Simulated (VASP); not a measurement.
# Ti12C13 in VASP: relaxation of the atoms with LDA

Aim: the relaxation of the atoms of Ti12C13 with LDA.

Everything below comes from runs of VASP 6.6.1. Logs are shortened: lines on timing, memory, paths and dates and some standing lists are left out, and cuts for length are marked.

## (1) The cell of the first run

The cell holds a slab with vacuum, 25 atoms: a = 6.026 Å, b = 6.026 Å, c = 19.733 Å, α = 90.00°, β = 90.00°, γ = 90.00°.

## (2) Relaxation of the atoms, LDA

File INCAR:

```
SYSTEM = Ti12C13
PREC = Accurate
ENCUT = 520
EDIFF = 1E-7
ISMEAR = 0
SIGMA = 0.1
LREAL = .False.
LASPH = .True.
NELM = 120
ALGO = Normal
ISIF = 2
LWAVE = .False.
LCHARG = .False.
LDIPOL = .True.
IDIPOL = 3
DIPOL = 0.5 0.5 0.316
GGA = CA
IBRION = 2
NSW = 36
EDIFFG = -0.025
GGA_COMPAT = .False.
NELMIN = 4
NELMDL = -8
KPAR = 4
```

File KPOINTS:

```
Automatic mesh
0
Gamma
  5 5 1
  0 0 0
```

File POSCAR:

```
Ti12C13
1.0
    6.0257129982      0.0000000000      0.0000000000
    0.0000000000      6.0257129982      0.0000000000
    0.0000000000      0.0000000000     19.7334903671
Ti C
12 13
Selective dynamics
Direct
    0.2500000000      0.2500000000      0.2027010896  F F F
    0.2500000000      0.7500000000      0.2027010896  F F F
    0.7500000000      0.2500000000      0.2027010896  F F F
    0.7500000000      0.7500000000      0.2027010896  F F F
    0.0000000000      0.0000000000      0.3085377016  F F F
    0.0000000000      0.5000000000      0.3085377016  F F F
    0.5000000000      0.0000000000      0.3085377016  F F F
    0.5000000000      0.5000000000      0.3085377016  F F F
    0.2500000000      0.2500000000      0.4124330642  F F F
    0.2500000000      0.7500000000      0.4124330642  F F F
    0.7500000000      0.2500000000      0.4124330642  F F F
    0.7500000000      0.7500000000      0.4124330642  F F F
    0.0000000000      0.0000000000      0.2027010896  F F F
    0.0000000000      0.5000000000      0.2027010896  F F F
    0.5000000000      0.0000000000      0.2027010896  F F F
    0.5000000000      0.5000000000      0.2027010896  F F F
    0.2500000000      0.2500000000      0.3079312156  F F F
    0.2500000000      0.7500000000      0.3079312156  F F F
    0.7500000000      0.2500000000      0.3079312156  F F F
    0.7500000000      0.7500000000      0.3079312156  F F F
    0.0000000000      0.0000000000      0.4172343673  F F F
    0.0000000000      0.5000000000      0.4172343673  F F F
    0.5000000000      0.0000000000      0.4172343673  F F F
    0.5000000000      0.5000000000      0.4172343673  F F F
    0.0000000000      0.0000000000      0.4942607813  F F T
```

Potentials or basis: VASP PAW LDA potentials, release 64 (Ti_sv, C).

Launch:

```sh
> cat potpaw_LDA.64/Ti_sv/POTCAR potpaw_LDA.64/C/POTCAR > POTCAR
> mpirun -np 4 vasp_std > vasp.out
```

OUTCAR:

```text
SYSTEM = Ti12C13
   PREC = Accurate
   ENCUT = 520
   EDIFF = 1E-7
   ISMEAR = 0
   LREAL = .False.
   LASPH = .True.
   NELM = 120
   ISIF = 2
   GGA = CA
   IBRION = 2
   NSW = 36
   EDIFFG = -0.025
   NELMIN = 4
   NELMDL = -8

 ion  position               nearest neighbor table
   1  0.250  0.250  0.203-  17 2.08  14 2.13  15 2.13  16 2.13  13 2.13
   2  0.250  0.750  0.203-  18 2.08  14 2.13  15 2.13  16 2.13  13 2.13
   3  0.750  0.250  0.203-  19 2.08  14 2.13  15 2.13  16 2.13  13 2.13
   4  0.750  0.750  0.203-  20 2.08  14 2.13  15 2.13  16 2.13  13 2.13
   5  0.000  0.000  0.309-  13 2.09  17 2.13  18 2.13  19 2.13  20 2.13  21 2.14
   6  0.000  0.500  0.309-  14 2.09  17 2.13  18 2.13  19 2.13  20 2.13  22 2.14
   7  0.500  0.000  0.309-  15 2.09  17 2.13  18 2.13  19 2.13  20 2.13  23 2.14
   8  0.500  0.500  0.309-  16 2.09  17 2.13  18 2.13  19 2.13  20 2.13  24 2.14
   9  0.250  0.250  0.412-  17 2.06  21 2.13  22 2.13  23 2.13  24 2.13
  10  0.250  0.750  0.412-  18 2.06  21 2.13  22 2.13  23 2.13  24 2.13
  11  0.750  0.250  0.412-  19 2.06  21 2.13  22 2.13  23 2.13  24 2.13
  12  0.750  0.750  0.412-  20 2.06  21 2.13  22 2.13  23 2.13  24 2.13
  13  0.000  0.000  0.203-   5 2.09   2 2.13   3 2.13   4 2.13   1 2.13
  14  0.000  0.500  0.203-   6 2.09   2 2.13   3 2.13   4 2.13   1 2.13
  15  0.500  0.000  0.203-   7 2.09   2 2.13   3 2.13   4 2.13   1 2.13
  16  0.500  0.500  0.203-   8 2.09   2 2.13   3 2.13   4 2.13   1 2.13
  17  0.250  0.250  0.308-   9 2.06   1 2.08   6 2.13   7 2.13   8 2.13   5 2.13
  18  0.250  0.750  0.308-  10 2.06   2 2.08   6 2.13   7 2.13   8 2.13   5 2.13
  19  0.750  0.250  0.308-  11 2.06   3 2.08   6 2.13   7 2.13   8 2.13   5 2.13
  20  0.750  0.750  0.308-  12 2.06   4 2.08   6 2.13   7 2.13   8 2.13   5 2.13
  21  0.000  0.000  0.417-  25 1.52  10 2.13  11 2.13  12 2.13   9 2.13   5 2.14
  22  0.000  0.500  0.417-   9 2.13  10 2.13  11 2.13  12 2.13   6 2.14
  23  0.500  0.000  0.417-   9 2.13  10 2.13  11 2.13  12 2.13   7 2.14
  24  0.500  0.500  0.417-   9 2.13  10 2.13  11 2.13  12 2.13   8 2.14
  25  0.000  0.000  0.494-  21 1.52

  LATTYP: Found a simple tetragonal cell.
 ALAT       =     6.0257129982
 C/A-ratio  =     3.2748805615

  Lattice vectors:

 A1 = (   6.0257129982,   0.0000000000,   0.0000000000)
 A2 = (   0.0000000000,   6.0257129982,   0.0000000000)
 A3 = (   0.0000000000,   0.0000000000,  19.7334903671)

Analysis of symmetry for initial positions (statically):
=====================================================================
 Subroutine PRICEL returns:
 Original cell was already a primitive cell.

 Routine SETGRP: Setting up the symmetry group for a
 simple tetragonal supercell.

 Subroutine GETGRP returns: Found  8 space group operations
 (whereof  8 operations were pure point group operations)
 out of a pool of 16 trial point group operations.

The static configuration has the point symmetry C_4v.

[... 189 lines left out ...]
 maximum number of plane-waves:     19308
 NGX is ok and might be reduce to    48

 dipolmoment           0.000000      0.000000     -0.246206 electrons x Angstroem

--------------------------------------- Ionic step        1  -------------------------------------------

 number of electron     196.0000005 magnetization

 Free energy of the ion-electron system (eV)
  ---------------------------------------------------
  ext. energy  EPLUGINS =         0.00000000
  ---------------------------------------------------
  free energy    TOTEN  =      -243.90614725 eV

  energy without entropy =     -243.88155628  energy(sigma->0) =     -243.89385177

 E-fermi :  -0.0006     XC(G=0):  -5.3763

 val. band max:       -0.0224055045   @ k =   0.0000   0.0000   0.0000
 cond. band min:       0.0684075068   @ k =   0.4000   0.2000   0.0000
 fundamental gap:      0.0908130112
 Fermi energy:        -0.0006365582

 k-point     1 :       0.0000    0.0000    0.0000
  band No.  band energies     occupation
      1     -55.9074      2.00000
      2     -55.8670      2.00000
      3     -55.8670      2.00000
      4     -55.8355      2.00000
      5     -55.7476      2.00000
      6     -55.6980      2.00000
[... 667 lines left out ...]
    109       2.1302      0.00000
    110       2.1790      0.00000
 [bands above 110 left out]

------------------------ aborting loop because EDIFF is reached ----------------------------------------

  FORCE on cell =-STRESS in cart. coord.  units (eV):
  Direction    XX          YY          ZZ          XY          YZ          ZX
  --------------------------------------------------------------------------------------
  -------------------------------------------------------------------------------------
  Total      -11.8070881    -11.8070881     -9.5758884      0.0000000      0.0000000      0.0000000
  in kB      -26.4017426    -26.4017426    -21.4125733      0.0000000      0.0000000      0.0000000
  external PRESSURE =     -24.7386862 kB  Pullay stress =       0.0000000 kB
[... 341 lines left out ...]
--------------------------------------- Ionic step        7  -------------------------------------------

 number of electron     196.0000004 magnetization

 dipolmoment           0.000000      0.000000      0.251603 electrons x Angstroem

 Free energy of the ion-electron system (eV)
  ---------------------------------------------------
  ext. energy  EPLUGINS =         0.00000000
  ---------------------------------------------------
  free energy    TOTEN  =      -244.76287325 eV

  energy without entropy =     -244.74375891  energy(sigma->0) =     -244.75331608

 E-fermi :   0.0456     XC(G=0):  -5.3500

 val. band max:       -0.0120277425   @ k =   0.4000   0.4000   0.0000
 cond. band min:       0.1221880877   @ k =   0.2000   0.0000   0.0000
 fundamental gap:      0.1342158302
 Fermi energy:         0.0455744601

 k-point     1 :       0.0000    0.0000    0.0000
  band No.  band energies     occupation
      1     -55.9621      2.00000
      2     -55.9238      2.00000
      3     -55.9238      2.00000
      4     -55.8921      2.00000
      5     -55.7271      2.00000
      6     -55.6840      2.00000
[... 667 lines left out ...]
    109       2.1276      0.00000
    110       2.1882      0.00000
 [bands above 110 left out]

------------------------ aborting loop because EDIFF is reached ----------------------------------------

 vacuum level on the upper side and lower side of the slab       (xc-potential included)         0.599        -0.616

  FORCE on cell =-STRESS in cart. coord.  units (eV):
  Direction    XX          YY          ZZ          XY          YZ          ZX
  --------------------------------------------------------------------------------------
  -------------------------------------------------------------------------------------
  Total      -10.9514297    -10.9514297     -0.3929852      0.0000000      0.0000000      0.0000000
  in kB      -24.4884112    -24.4884112     -0.8787514      0.0000000      0.0000000      0.0000000
  external PRESSURE =     -16.6185246 kB  Pullay stress =       0.0000000 kB
[... 40 lines left out ...]
  FREE ENERGIE OF THE ION-ELECTRON SYSTEM (eV)
  ---------------------------------------------------
  free  energy   TOTEN  =      -244.7628732534 eV

  energy  without entropy=     -244.7437589051  energy(sigma->0) =     -244.75331608

 reached required accuracy - stopping structural energy minimisation

 vacuum level on the upper side and lower side of the slab         5.612         4.378
```

It took 48 min on 4 MPI ranks of AMD EPYC 7R43 (Zen 3), shared host; peak memory 0.82 GiB.

Results:

| Property | Result |
| --- | --- |
| Free energy | -244.7629 eV |
| Energy gained by relaxing | 34.3 meV/atom |
| Ionic steps | 7 |
| Band gap on the k mesh | zero (bands 98 and 99 overlap by 0.13 eV) |

The path:
| step | energy change (eV) | largest force on free atoms (eV/Å) | pressure (GPa) |
| --- | --- | --- | --- |
| 1 | 0.0000 | 5.9887 | -2.47 |
| 2 | -0.7215 | 4.4536 | -1.21 |
| 3 | -0.8560 | 0.2707 | -1.69 |
| 4 | -0.8567 | 0.0359 | -1.67 |
| 5 | -0.8563 | 0.2104 | -1.64 |
| 6 | -0.8558 | 0.3175 | -1.70 |
| 7 | -0.8567 | 0.0001 | -1.66 |

Final structure:
```yaml
crystal:
  lattice:
    - [6.02571, 0.00000, 0.00000]
    - [0.00000, 6.02571, 0.00000]
    - [0.00000, 0.00000, 19.73349]
  atoms:
    - { symbol: Ti, position: [0.25000, 0.25000, 0.20270] }
    - { symbol: Ti, position: [0.25000, 0.75000, 0.20270] }
    - { symbol: Ti, position: [0.75000, 0.25000, 0.20270] }
    - { symbol: Ti, position: [0.75000, 0.75000, 0.20270] }
    - { symbol: Ti, position: [0.00000, 0.00000, 0.30854] }
    - { symbol: Ti, position: [0.00000, 0.50000, 0.30854] }
    - { symbol: Ti, position: [0.50000, 0.00000, 0.30854] }
    - { symbol: Ti, position: [0.50000, 0.50000, 0.30854] }
    - { symbol: Ti, position: [0.25000, 0.25000, 0.41243] }
    - { symbol: Ti, position: [0.25000, 0.75000, 0.41243] }
    - { symbol: Ti, position: [0.75000, 0.25000, 0.41243] }
    - { symbol: Ti, position: [0.75000, 0.75000, 0.41243] }
    - { symbol: C, position: [0.00000, 0.00000, 0.20270] }
    - { symbol: C, position: [0.00000, 0.50000, 0.20270] }
    - { symbol: C, position: [0.50000, 0.00000, 0.20270] }
    - { symbol: C, position: [0.50000, 0.50000, 0.20270] }
    - { symbol: C, position: [0.25000, 0.25000, 0.30793] }
    - { symbol: C, position: [0.25000, 0.75000, 0.30793] }
    - { symbol: C, position: [0.75000, 0.25000, 0.30793] }
    - { symbol: C, position: [0.75000, 0.75000, 0.30793] }
    - { symbol: C, position: [0.00000, 0.00000, 0.41723] }
    - { symbol: C, position: [0.00000, 0.50000, 0.41723] }
    - { symbol: C, position: [0.50000, 0.00000, 0.41723] }
    - { symbol: C, position: [0.50000, 0.50000, 0.41723] }
    - { symbol: C, position: [0.00000, 0.00000, 0.48293] }
```

The gap in the log of VASP goes by the Fermi energy; the results here count the filled bands.